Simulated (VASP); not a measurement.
# CF4 in VASP: single point with LDA

Aim: the single point of CF4 with LDA.

Program: VASP 6.6.1. These are calculated values, not measurements. Logs are shortened: lines on timing, memory, paths and dates and some standing lists are left out, and cuts for length are marked.

### Step 1. The cell of the first run

The cell holds a disordered packing, 40 atoms: a = 8.996 Å, b = 8.996 Å, c = 8.996 Å, α = 90.00°, β = 90.00°, γ = 90.00°.

### Step 2. Single point, LDA

Contents of INCAR:

```
SYSTEM = CF4
PREC     = Accurate       ! precision mode
ENCUT    = 1010           ! plane-wave cutoff, eV
EDIFF    = 1E-6           ! SCF threshold, eV
ISMEAR   = -1             ! smearing method
SIGMA    = 0.05           ! smearing width, eV
LREAL    = Auto         
LASPH    = .TRUE.         ! aspherical terms in the spheres
NELM     = 120            ! most SCF steps
ALGO     = Normal         ! electronic algorithm
ISIF     = 2              ! what is computed and relaxed
LWAVE    = .FALSE.        ! write WAVECAR
LCHARG   = .FALSE.        ! write CHGCAR
GGA      = CA             ! functional
NBANDS   = 154            ! bands
GGA_COMPAT= .FALSE.
```

Contents of KPOINTS:

```
Automatic mesh
0
G
  1 1 1
  0 0 0
```

Contents of POSCAR:

```
CF4
1.0
    8.9958830000      0.0000000000      0.0000000000
    0.0000000000      8.9958830000      0.0000000000
    0.0000000000      0.0000000000      8.9958830000
C F
8 32
Direct
    0.3280945295      0.1382410154      0.5094997345
    0.3422232148      0.5284083841      0.9229221856
    0.8890733683      0.5399247634      0.9091492186
   -0.0088929569      0.7017876955      0.4196141724
    0.6927502281      0.3599313152      0.2675446090
    0.5037971259      0.8225540506      0.2387203124
    0.1910207147      0.1084607259      0.9679983610
    0.6729411665      1.0043372063      0.7132151452
    0.3997828785      0.1937219504      0.6238298119
    0.3357202400     -0.0077813373      0.5077211431
    0.1914208978      0.2003472033      0.5186150153
    0.3923016784      0.1851291307      0.3905897842
    0.2535604343      0.5978957263      1.0149087088
    0.4275622526      0.4399568114      1.0027475902
    0.2582737014      0.4534518735      0.8272117367
    0.4329091430      0.6244189703      0.8512783014
    0.9243117101      0.6217733156      1.0272810351
    0.9606060906      0.4113103739      0.9110278557
    0.7478420962      0.5177257196      0.9391518320
    0.9138958344      0.6073444930      0.7810128255
    0.0860282420      0.7463969907      0.5200378884
    0.0388177570      0.6104903765      0.3199574739
   -0.1148525387      0.6272536003      0.4914914967
   -0.0674753107      0.8197305367      0.3481592635
    0.5807434356      0.4502392928      0.2855973116
    0.7029882447      0.2702013799      0.3872438092
    0.6715516420      0.2675223766      0.1573386404
    0.8157175899      0.4376779911      0.2444562696
    0.5436375729      0.7482756279      0.1268024495
    0.5695383099      0.7722643792      0.3670123322
    0.5373124573      0.9653860549      0.2212123035
    0.3552180481      0.8132497944      0.2581514233
    0.2883318958      0.1841842541      1.0435329139
    0.1004237160      0.0454763585      1.0636865775
    0.1200438023      0.2050827028      0.8824814640
    0.2581625395      0.0025900737      0.8820923972
    0.7238978097      1.1312619339      0.7797011144
    0.5413142879      0.9680317096      0.7695409111
    0.6537990768      1.0258470458      0.5663813102
    0.7638271863      0.8972993535      0.7325906751
```

Potentials or basis: VASP PAW LDA potentials, release 64 (C_h, F_h).

Run with:

```sh
cat potpaw_LDA.64/C_h/POTCAR potpaw_LDA.64/F_h/POTCAR > POTCAR
mpirun -np 1 vasp_gam > vasp.out
```

OUTCAR:

```text
SYSTEM = CF4
   PREC = Accurate
   ENCUT = 1010
   EDIFF = 1E-6
   ISMEAR = -1
   LREAL = Auto
   LASPH = .TRUE.
   NELM = 120
   ISIF = 2
   GGA = CA

 ion  position               nearest neighbor table
   1  0.328  0.138  0.509-  12 1.29   9 1.31  10 1.32  11 1.35
   2  0.342  0.528  0.923-  13 1.31  14 1.32  15 1.33  16 1.35
   3  0.889  0.540  0.909-  19 1.31  20 1.32  18 1.32  17 1.33
   4  0.991  0.702  0.420-  22 1.29  21 1.31  23 1.33  24 1.35
   5  0.693  0.360  0.268-  25 1.30  27 1.31  28 1.33  26 1.35
   6  0.504  0.823  0.239-  29 1.26  31 1.33  32 1.35  30 1.37
   7  0.191  0.108  0.968-  33 1.30  34 1.31  35 1.32  36 1.37
   8  0.673  0.004  0.713-  40 1.28  38 1.33  39 1.35  37 1.37
   9  0.400  0.194  0.624-   1 1.31
  10  0.336  0.992  0.508-   1 1.32
  11  0.191  0.200  0.519-   1 1.35
  12  0.392  0.185  0.391-   1 1.29
  13  0.254  0.598  0.015-   2 1.31
  14  0.428  0.440  0.003-   2 1.32
[... 24 lines left out ...]
  39  0.654  0.026  0.566-   8 1.35
  40  0.764  0.897  0.733-   8 1.28

  LATTYP: Found a simple cubic cell.
 ALAT       =     8.9958830000

  Lattice vectors:

 A1 = (   8.9958830000,   0.0000000000,   0.0000000000)
 A2 = (   0.0000000000,   8.9958830000,   0.0000000000)
 A3 = (   0.0000000000,   0.0000000000,   8.9958830000)

Analysis of symmetry for initial positions (statically):
=====================================================================
 Subroutine PRICEL returns:
 Original cell was already a primitive cell.

 Routine SETGRP: Setting up the symmetry group for a
 simple cubic supercell.

 Subroutine GETGRP returns: Found  1 space group operations
 (whereof  1 operations were pure point group operations)
 out of a pool of 48 trial point group operations.

The static configuration has the point symmetry C_1 .

Analysis of symmetry for dynamics (positions and initial velocities):
=====================================================================
 Subroutine PRICEL returns:
 Original cell was already a primitive cell.

 Routine SETGRP: Setting up the symmetry group for a
 simple cubic supercell.

 Subroutine GETGRP returns: Found  1 space group operations
 (whereof  1 operations were pure point group operations)
 out of a pool of 48 trial point group operations.

The dynamic configuration has the point symmetry C_1 .

 Subroutine INISYM returns: Found  1 space group operations
 (whereof  1 operations are pure point group operations),
 and found     1 'primitive' translations

[... 149 lines left out ...]
   NSW    =      0    number of steps for IOM
   IBRION =     -1    ionic relax: 0-MD 1-quasi-New 2-CG
   NFREE  =      0    steps in history (QN), initial steepest desc. (CG)
   ISIF   =      2    stress and relaxation
   ISYM   =      2    0-nonsym 1-usesym 2-fastsym
   POTIM  = 0.5000    time-step for ionic-motion
   TEBEG  =    0.0;   TEEND  =   0.0 temperature during run
   PSTRESS=    0.0 pullay stress
   NELECT =     256.0000    total number of electrons
   NUPDOWN=      -1.0000    fix difference up-down
   EMIN   =  10.00;   EMAX   =-10.00  energy-range for DOS
   EFERMI =   0.00;   METHOD = LEGACY
   ISMEAR =    -1;   SIGMA  =   0.05  broadening in eV -4-tet -1-fermi 0-gaus
   EFERMI_NEDOS =   21; number of points for ismear=-14 and -15
   IALGO  =     38    algorithm
   IMIX   =      4    mixing-type and parameters
     AMIX     =   0.40;   BMIX     =  1.00
     AMIX_MAG =   1.60;   BMIX_MAG =  1.00
  volume/ion in A,a.u.               =      18.20       122.82
  Fermi-wavevector in a.u.,A,eV,Ry     =   1.155521  2.183617 18.166878  1.335228
  Thomas-Fermi vector in A             =   2.292148
   LORBIT       =      0    0 simple, 1 ext, 2 COOP (PROOUT), +10 PAW based schemes
   GGA     = CA    functional components
   LHFCALC =     F    Hartree Fock is set to
   AEXX    =    0.0000 exact exchange contribution
   IVDW    =     0    specifies the selected vdW correction
   LEPSILON=     F    determine dielectric tensor
   LRPA    =     F    only Hartree local field effects (RPA)
 non-spin polarized calculation
  energy-cutoff  :     1010.00
  volume of cell :      728.00
 maximum number of plane-waves:     26462
 NGX is ok and might be reduce to    96
   NGX = 47   NGY = 47   NGZ = 47

 number of electron     255.9999976 magnetization

 Free energy of the ion-electron system (eV)
  ---------------------------------------------------
  ext. energy  EPLUGINS =         0.00000000
  ---------------------------------------------------
  free energy    TOTEN  =      -229.32981074 eV

  energy without entropy =     -229.32981074  energy(sigma->0) =     -229.32981074

 E-fermi :  -4.5236     XC(G=0):  -6.9703

 val. band max:       -5.8370619521   @ k =   0.0000   0.0000   0.0000
 cond. band min:       2.6793137817   @ k =   0.0000   0.0000   0.0000
 fundamental gap:      8.5163757338
 Fermi energy:        -4.5236458532

 k-point     1 :       0.0000    0.0000    0.0000
  band No.  band energies     occupation
      1     -30.7367      2.00000
      2     -30.6726      2.00000
      3     -30.6088      2.00000
      4     -30.5619      2.00000
      5     -30.5474      2.00000
      6     -30.5263      2.00000
[... 132 lines left out ...]
    139       5.9436      0.00000
    140       6.0001      0.00000
 [bands above 140 left out]

------------------------ aborting loop because EDIFF is reached ----------------------------------------

  FORCE on cell =-STRESS in cart. coord.  units (eV):
  Direction    XX          YY          ZZ          XY          YZ          ZX
  --------------------------------------------------------------------------------------
  -------------------------------------------------------------------------------------
  Total        2.7500112     -3.6859981     -1.7347039      0.1419678      1.7259383      0.8087669
  in kB        6.0522053     -8.1121185     -3.8177241      0.3124417      3.7984328      1.7799286
  external PRESSURE =      -1.9592124 kB  Pullay stress =       0.0000000 kB

 VOLUME and BASIS-vectors are now :
 -----------------------------------------------------------------------------
  energy-cutoff  :     1010.00
  volume of cell :      728.00
      direct lattice vectors                 reciprocal lattice vectors
     8.995883000  0.000000000  0.000000000     0.111161962  0.000000000  0.000000000
     0.000000000  8.995883000  0.000000000     0.000000000  0.111161962  0.000000000
     0.000000000  0.000000000  8.995883000     0.000000000  0.000000000  0.111161962

 POSITION                                       TOTAL-FORCE (eV/Angst)
 -----------------------------------------------------------------------------------
      2.95150      1.24360      4.58340        -0.352587      1.136799      0.673992
      3.07860      4.75350      8.30250         0.613204      0.236519     -0.247862
      7.99800      4.85710      8.17860        -0.310949     -0.070239      1.462069
      8.91588      6.31320      3.77480        -2.167137      0.332616      0.160728
      6.23190      3.23790      2.40680         0.346976     -1.238087      0.788661
      4.53210      7.39960      2.14750        -1.070740      1.355816      3.116096
[... 32 lines left out ...]
      5.88150      0.23252      5.09510         0.337072      0.300800      0.778190
      6.87130      8.07200      6.59030         1.325775     -1.046212      0.402058
 -----------------------------------------------------------------------------------
    total drift:                               -0.004809     -0.009510      0.008409

  FREE ENERGIE OF THE ION-ELECTRON SYSTEM (eV)
  ---------------------------------------------------
  free  energy   TOTEN  =      -229.3298107420 eV

  energy  without entropy=     -229.3298107420  energy(sigma->0) =     -229.32981074
```

OSZICAR:

```text
N       E                     dE             d eps       ncg     rms          rms(c)
DAV:   1     0.447798697305E+04    0.44780E+04   -0.21313E+05   316   0.271E+03
DAV:   2     0.570571956574E+03   -0.39074E+04   -0.37309E+04   432   0.514E+02
DAV:   3    -0.210417992958E+03   -0.78099E+03   -0.77461E+03   352   0.238E+02
DAV:   4    -0.240317408321E+03   -0.29899E+02   -0.29782E+02   344   0.490E+01
DAV:   5    -0.241734215064E+03   -0.14168E+01   -0.14160E+01   440   0.980E+00    0.264E+01
DAV:   6    -0.229734796434E+03    0.11999E+02   -0.52043E+01   360   0.210E+01    0.123E+01
DAV:   7    -0.229520949518E+03    0.21385E+00   -0.32142E+00   424   0.569E+00    0.671E+00
DAV:   8    -0.229333402068E+03    0.18755E+00   -0.36809E-01   384   0.273E+00    0.920E-01
DAV:   9    -0.229329431849E+03    0.39702E-02   -0.48783E-02   376   0.810E-01    0.319E-01
DAV:  10    -0.229330061896E+03   -0.63005E-03   -0.16408E-02   408   0.489E-01    0.219E-01
DAV:  11    -0.229329703679E+03    0.35822E-03   -0.20207E-03   408   0.220E-01    0.101E-01
DAV:  12    -0.229329804797E+03   -0.10112E-03   -0.14712E-03   368   0.156E-01    0.462E-02
DAV:  13    -0.229329798669E+03    0.61277E-05   -0.18249E-04   360   0.573E-02    0.280E-02
DAV:  14    -0.229329806052E+03   -0.73828E-05   -0.12266E-04   424   0.568E-02    0.155E-02
DAV:  15    -0.229329815209E+03   -0.91571E-05   -0.44944E-05   440   0.365E-02    0.209E-02
DAV:  16    -0.229329810157E+03    0.50523E-05   -0.26649E-05   440   0.274E-02    0.770E-03
DAV:  17    -0.229329810545E+03   -0.38860E-06   -0.10366E-05   360   0.145E-02    0.440E-03
DAV:  18    -0.229329810742E+03   -0.19655E-06   -0.88855E-07   232   0.734E-03
   1 F= -.22932981E+03 E0= -.22932981E+03  d E =-.132618E-10
```

stdout:

```text
POSCAR found type information on POSCAR C F
 POSCAR found :  2 types and      40 ions
 scaLAPACK will be used
 LDA part: xc-table for (Slater(with rela. corr.)+CA(PZ))
 , standard interpolation
 POSCAR, INCAR and KPOINTS ok, starting setup
 FFT: planning ... GRIDC
 FFT: planning ... GRID_SOFT
 FFT: planning ... GRID
 WAVECAR not read
 entering main loop
```

Wall time 8 min (1 thread of Intel Xeon Platinum 8259CL at 2.50GHz (Skylake/Cascade Lake), shared host); peak memory 0.99 GiB.

What came out:

```yaml
Free_energy: -229.3298 eV
Pressure: -0.2 GPa
Largest_force: 3.563 eV/Å
Band_gap_on_the_k_mesh: 8.52 eV
```

Forces in eV/Å, atoms in the order of the input:
```
C   -0.353  1.137  0.674
C    0.613  0.237 -0.248
C   -0.311 -0.070  1.462
C   -2.167  0.333  0.161
C    0.347 -1.238  0.789
C   -1.071  1.356  3.116
C    0.173 -0.292 -0.718
C   -1.311  1.759 -0.521
F    0.539 -0.256  0.967
F   -0.965  0.018  0.500
F    0.258 -1.430 -0.374
F    0.468  0.617 -1.733
F   -0.293  0.695  0.128
F    0.073 -0.414 -0.277
F    0.734  0.221  0.086
F   -0.986 -0.568  0.290
F    1.814  0.626 -0.451
F   -0.090  0.518 -0.090
F   -1.360 -0.753 -1.526
F   -0.264 -0.077  0.692
F    0.790  0.089 -0.382
F    1.628 -0.379 -0.713
F   -0.536  0.397  0.242
F    0.320 -0.373  0.638
F   -0.347  0.332 -0.081
F    0.402  0.999  0.036
F   -0.262  0.141 -1.078
F   -0.221 -0.287  0.322
F    0.735 -1.322 -1.536
F   -0.526  0.406 -1.509
F    0.130 -0.321  0.066
F    0.736 -0.154 -0.172
F    1.104  0.047  0.330
F   -0.325 -0.371 -0.320
F   -0.128 -0.891 -0.209
F   -0.725  1.120  0.913
F   -0.569 -1.387 -0.858
F    0.281  0.283  0.204
F    0.337  0.301  0.778
F    1.326 -1.046  0.402
```

Levels at points of the mesh, in eV from the valence-band top:
```
           k point  band 126  band 127  band 128  band 129  band 130  band 131
(0.00, 0.00, 0.00)     -0.16     -0.11      0.00      8.52     10.33     10.37
```

Caveat: the k points lie up to 0.70 Å⁻¹ apart.
